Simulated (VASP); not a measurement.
# ZrS2 in VASP: a series of runs, part 3 of 3

VASP 6.6.1. The steps go on from the part before.

## 5. Single point, PBE+D3(BJ)

This run uses another cell than the first one.

The input, INCAR:

```
SYSTEM = ZrS2
PREC = Accurate
ENCUT = 400
EDIFF = 1E-6
ISMEAR = 0
SIGMA = 0.02
LREAL = .FALSE.
LASPH = .TRUE.
NELM = 120
ALGO = Normal
ISIF = 2
LWAVE = .FALSE.
LCHARG = .TRUE.
LDIPOL = .TRUE.
IDIPOL = 3
DIPOL = 0.5 0.5 0.500
GGA = PE
IVDW = 12
LELF = .TRUE.
LVHAR = .TRUE.
LVACPOTAV = .TRUE.
NBANDS = 19
GGA_COMPAT = .FALSE.
NELMDL = -8
```

The input, KPOINTS:

```
Automatic mesh
0
G
  9 9 1
  0 0 0
```

The input, POSCAR:

```
ZrS2
1.0
    3.5280000000      0.0000000000      0.0000000000
   -1.7640000000      3.0553376246      0.0000000000
    0.0000000000      0.0000000000     32.0000000000
Zr S
1 2
Direct
    0.0000000000      0.0000000000      0.5000000000
    0.3333333333      0.6666666667      0.5475625000
    0.6666666667      0.3333333333      0.4524375000
```

Potentials or basis: VASP PAW PBE potentials, release 64 (Zr_sv, S).

The run is started by

```
$ cat potpaw_PBE.64/Zr_sv/POTCAR potpaw_PBE.64/S/POTCAR > POTCAR
$ mpirun -np 1 vasp_std > vasp.out
```

OUTCAR:

```text
SYSTEM = ZrS2
   PREC = Accurate
   ENCUT = 400
   EDIFF = 1E-6
   ISMEAR = 0
   LREAL = .FALSE.
   LASPH = .TRUE.
   NELM = 120
   ISIF = 2
   GGA = PE
   IVDW = 12
   NELMDL = -8
 IVDW          = 12

 ion  position               nearest neighbor table
   1  0.000  0.000  0.500-   2 2.54   3 2.54   3 2.54   2 2.54   3 2.54   2 2.54
   2  0.333  0.667  0.548-   1 2.54   1 2.54   1 2.54
   3  0.667  0.333  0.452-   1 2.54   1 2.54   1 2.54

  LATTYP: Found a hexagonal cell.
 ALAT       =     3.5280000000
 C/A-ratio  =     9.0702947846

  Lattice vectors:

 A1 = (   3.5280000000,   0.0000000000,   0.0000000000)
 A2 = (  -1.7640000000,   3.0553376246,   0.0000000000)
 A3 = (   0.0000000000,   0.0000000000,  32.0000000000)

Analysis of symmetry for initial positions (statically):
=====================================================================
 Subroutine PRICEL returns:
 Original cell was already a primitive cell.

 Routine SETGRP: Setting up the symmetry group for a
 hexagonal supercell.

 Subroutine GETGRP returns: Found 12 space group operations
 (whereof 12 operations were pure point group operations)
 out of a pool of 24 trial point group operations.

The static configuration has the point symmetry D_3d.

Analysis of symmetry for dynamics (positions and initial velocities):
=====================================================================
 Subroutine PRICEL returns:
 Original cell was already a primitive cell.

 Routine SETGRP: Setting up the symmetry group for a
 hexagonal supercell.

 Subroutine GETGRP returns: Found 12 space group operations
 (whereof 12 operations were pure point group operations)
 out of a pool of 24 trial point group operations.

The dynamic configuration has the point symmetry D_3d.

 Subroutine INISYM returns: Found 12 space group operations
 (whereof 12 operations are pure point group operations),
 and found     1 'primitive' translations

----------------------------------------------------------------------------------------

                                     Primitive cell

  volume of cell :     344.9354

  direct lattice vectors                    reciprocal lattice vectors
     3.528000000  0.000000000  0.000000000     0.283446712  0.163648035  0.000000000
    -1.764000000  3.055337625  0.000000000     0.000000000  0.327296071  0.000000000
     0.000000000  0.000000000 32.000000000     0.000000000  0.000000000  0.031250000

  length of vectors
     3.528000000  3.528000000 32.000000000     0.327296071  0.327296071  0.031250000

  position of ions in fractional coordinates (direct lattice)
     0.000000000  0.000000000  0.500000000
     0.333333333  0.666666667  0.547562500
     0.666666667  0.333333333  0.452437500

  ion indices of the primitive-cell ions
   primitive index   ion index
                 1           1
                 2           2
                 3           3

----------------------------------------------------------------------------------------

 KPOINTS: Automatic mesh

Automatic generation of k-mesh.
 Grid dimensions read from file:
 generate k-points for:    9    9    1

 Generating k-lattice:

[... 21 lines left out ...]
  0.333333 -0.000000  0.000000      6.000000
  0.444444 -0.000000  0.000000      6.000000
  0.111111  0.111111  0.000000      6.000000
  0.222222  0.111111  0.000000     12.000000
  0.333333  0.111111  0.000000     12.000000
  0.444444  0.111111  0.000000      6.000000
  0.222222  0.222222  0.000000      6.000000
  0.333333  0.222222  0.000000     12.000000
  0.333333  0.333333  0.000000      2.000000
   k-points           NKPTS =     12   k-points in BZ     NKDIM =     12   number of bands    NBANDS=     19
   number of dos      NEDOS =    301   number of ions     NIONS =      3
   total plane-waves  NPLWV = 120960
   dimension x,y,z NGX =    24 NGY =   24 NGZ =  210
   dimension x,y,z NGXF=    48 NGYF=   48 NGZF=  420
   ions per type =               1   2
   NGX,Y,Z   is equivalent  to a cutoff of  11.31, 11.31, 10.91 a.u.
   NGXF,Y,Z  is equivalent  to a cutoff of  22.62, 22.62, 21.82 a.u.
 SYSTEM =  ZrS2
   PREC   = accura    normal or accurate (medium, high low for compatibility)
   ISTART =      0    job   : 0-new  1-cont  2-samecut
   ICHARG =      2    charge: 1-file 2-atom 10-const
   ISPIN  =      1    spin polarized calculation?
   LNONCOLLINEAR =      F non collinear calculations
   LSORBIT =      F    spin-orbit coupling
   LASPH  =      T    aspherical Exc in radial PAW
   ENCUT  =  400.0 eV  29.40 Ry    5.42 a.u.   5.75  5.75 52.18*2*pi/ulx,y,z
   NELM   =    120;   NELMIN=  2; NELMDL= -8     # of ELM steps
   EDIFF  = 0.1E-05   stopping-criterion for ELM
   LREAL  =      F    real-space projection
   EDIFFG = 0.1E-04   stopping-criterion for IOM
   NSW    =      0    number of steps for IOM
   IBRION =     -1    ionic relax: 0-MD 1-quasi-New 2-CG
   NFREE  =      0    steps in history (QN), initial steepest desc. (CG)
   ISIF   =      2    stress and relaxation
   ISYM   =      2    0-nonsym 1-usesym 2-fastsym
   POTIM  = 0.5000    time-step for ionic-motion
   TEBEG  =    0.0;   TEEND  =   0.0 temperature during run
   PSTRESS=    0.0 pullay stress
   NELECT =      24.0000    total number of electrons
   NUPDOWN=      -1.0000    fix difference up-down
   EMIN   =  10.00;   EMAX   =-10.00  energy-range for DOS
   EFERMI =   0.00;   METHOD = LEGACY
   ISMEAR =     0;   SIGMA  =   0.02  broadening in eV -4-tet -1-fermi 0-gaus
   EFERMI_NEDOS =   21; number of points for ismear=-14 and -15
   IALGO  =     38    algorithm
   IMIX   =      4    mixing-type and parameters
     AMIX     =   0.40;   BMIX     =  1.00
     AMIX_MAG =   1.60;   BMIX_MAG =  1.00
  volume/ion in A,a.u.               =     114.98       775.91
  Fermi-wavevector in a.u.,A,eV,Ry     =   0.673337  1.272423  6.168651  0.453383
  Thomas-Fermi vector in A             =   1.749727
   LORBIT       =      0    0 simple, 1 ext, 2 COOP (PROOUT), +10 PAW based schemes
   GGA     = PE    functional components
   LHFCALC =     F    Hartree Fock is set to
   AEXX    =    0.0000 exact exchange contribution
   IVDW    =    12    specifies the selected vdW correction
   LEPSILON=     F    determine dielectric tensor
   LRPA    =     F    only Hartree local field effects (RPA)
 non-spin polarized calculation
 Gauss-broadening in eV      SIGMA  =   0.02
  energy-cutoff  :      400.00
  volume of cell :      344.94
 maximum number of plane-waves:      6292
 NGX is ok and might be reduce to    24
   NGX = 11   NGY = 11   NGZ =105

 dipolmoment           0.000000      0.000000      0.000000 electrons x Angstroem

 number of electron      24.0000000 magnetization

 dipolmoment           0.000000      0.000000     -0.000000 electrons x Angstroem

 Free energy of the ion-electron system (eV)
  ---------------------------------------------------
  ext. energy  EPLUGINS =         0.00000000
  ---------------------------------------------------
  free energy    TOTEN  =       -21.30138061 eV

  energy without entropy =      -21.30138061  energy(sigma->0) =      -21.30138061

 E-fermi :  -3.8251     XC(G=0):  -2.1734

 val. band max:       -3.9832985111   @ k =   0.0000   0.0000   0.0000
 cond. band min:      -3.3197803360   @ k =   0.4444  -0.0000   0.0000
 fundamental gap:      0.6635181751
 Fermi energy:        -3.8251207686

 k-point     1 :       0.0000    0.0000    0.0000
  band No.  band energies     occupation
      1     -52.8483      2.00000
      2     -30.9488      2.00000
      3     -30.7456      2.00000
      4     -30.7456      2.00000
      5     -16.7663      2.00000
      6     -15.6477      2.00000
[... 241 lines left out ...]
      6     -15.4532      2.00000
[... 11 lines left out ...]
     18       4.3190      0.00000
     19       5.1273      0.00000

------------------------ aborting loop because EDIFF is reached ----------------------------------------

 Edisp (eV)   -0.78207

 E8    (eV) :    -0.3550

  FORCE on cell =-STRESS in cart. coord.  units (eV):
  Direction    XX          YY          ZZ          XY          YZ          ZX
  --------------------------------------------------------------------------------------
  -------------------------------------------------------------------------------------
  Total       2.17823     2.17823    -0.34466    -0.00000    -0.00000     0.00000
  in kB      10.11759    10.11759    -1.60088    -0.00000    -0.00000     0.00000
  external pressure =        6.21 kB  Pullay stress =        0.00 kB

 VOLUME and BASIS-vectors are now :
 -----------------------------------------------------------------------------
  energy-cutoff  :      400.00
  volume of cell :      344.94
      direct lattice vectors                 reciprocal lattice vectors
     3.528000000  0.000000000  0.000000000     0.283446712  0.163648035  0.000000000
    -1.764000000  3.055337625  0.000000000     0.000000000  0.327296071  0.000000000
     0.000000000  0.000000000 32.000000000     0.000000000  0.000000000  0.031250000

 POSITION                                       TOTAL-FORCE (eV/Angst)
 -----------------------------------------------------------------------------------
      0.00000      0.00000     16.00000         0.000000     -0.000000      0.000000
     -0.00000      2.03689     17.52200        -0.000000      0.000000     -0.097596
      1.76400      1.01845     14.47800        -0.000000     -0.000000      0.097596
 -----------------------------------------------------------------------------------
    total drift:                               -0.000000     -0.000000     -0.000000

  FREE ENERGIE OF THE ION-ELECTRON SYSTEM (eV)
  ---------------------------------------------------
  free  energy   TOTEN  =       -22.0834491477 eV

  energy  without entropy=      -22.0834491477  energy(sigma->0) =      -22.08344915

 vacuum level on the upper side and lower side of the slab         2.127         2.127
```

OSZICAR:

```text
N       E                     dE             d eps       ncg     rms          rms(c)
DAV:   1     0.147471719209E+03    0.14747E+03   -0.90141E+03   600   0.737E+02
DAV:   2    -0.356951856142E+01   -0.15104E+03   -0.14413E+03   643   0.190E+02
DAV:   3    -0.228097990260E+02   -0.19240E+02   -0.19194E+02   815   0.612E+01
[... 17 lines left out ...]
DAV:  21    -0.213013590637E+02   -0.32086E-04   -0.10936E-06   522   0.294E-03    0.869E-04
DAV:  22    -0.213013734102E+02   -0.14347E-04   -0.42501E-07   476   0.190E-03    0.151E-03
DAV:  23    -0.213013772423E+02   -0.38321E-05   -0.78646E-08   473   0.824E-04    0.602E-04
DAV:  24    -0.213013801797E+02   -0.29374E-05   -0.87064E-08   466   0.787E-04    0.447E-04
DAV:  25    -0.213013806123E+02   -0.43264E-06   -0.58223E-09   418   0.269E-04
   1 F= -.22083449E+02 E0= -.22083449E+02  d E =-.190380E-30
```

It took 64 s on 1 thread of Intel Xeon 8481C, shared host; peak memory 0.35 GiB.

Results:

```yaml
Free_energy: -22.0834 eV
Largest_force: 0.098 eV/Å
Band_gap_on_the_k_mesh: 0.66 eV (least direct gap 1.60 eV)
Dispersion_energy_per_atom: -0.261 eV
```

Forces on the atoms (eV/Å):
```
Zr   0.000  0.000  0.000
S    0.000  0.000 -0.098
S    0.000  0.000  0.098
```

Caveat: semilocal functionals underestimate gaps, and a narrow one can read as zero.

## 6. Overview

| cell | gap on the mesh (eV) | largest force (eV/Å) |
| --- | --- | --- |
| a = 3.649, b = 3.649, c = 32.000 Å, angles 90.0, 90.0, 120.0°, 3 atoms, atomic positions A | 1.03 | 0.35 |
| a = 3.771, b = 3.771, c = 32.000 Å, angles 90.0, 90.0, 120.0°, 3 atoms, atomic positions B | 1.04 | 1.44 |
| a = 3.528, b = 3.528, c = 32.000 Å, angles 90.0, 90.0, 120.0°, 3 atoms, atomic positions B | 0.56 | 0.49 |
| a = 3.528, b = 3.528, c = 32.000 Å, angles 90.0, 90.0, 120.0°, 3 atoms, atomic positions C | 0.66 | 0.10 |

Alike in all rows: task single point; level PBE+D3(BJ); potentials or basis VASP PAW PBE potentials, release 64 (Zr_sv, S); no spin polarisation; k mesh 9 × 9 × 1; cutoff (eV) 400; smearing gaussian 0.02 eV.

Caveats: semilocal functionals underestimate gaps, and a narrow one can read as zero (at least some runs).

Total energies depend on the potentials used, so only differences within one code and one set of settings carry meaning.
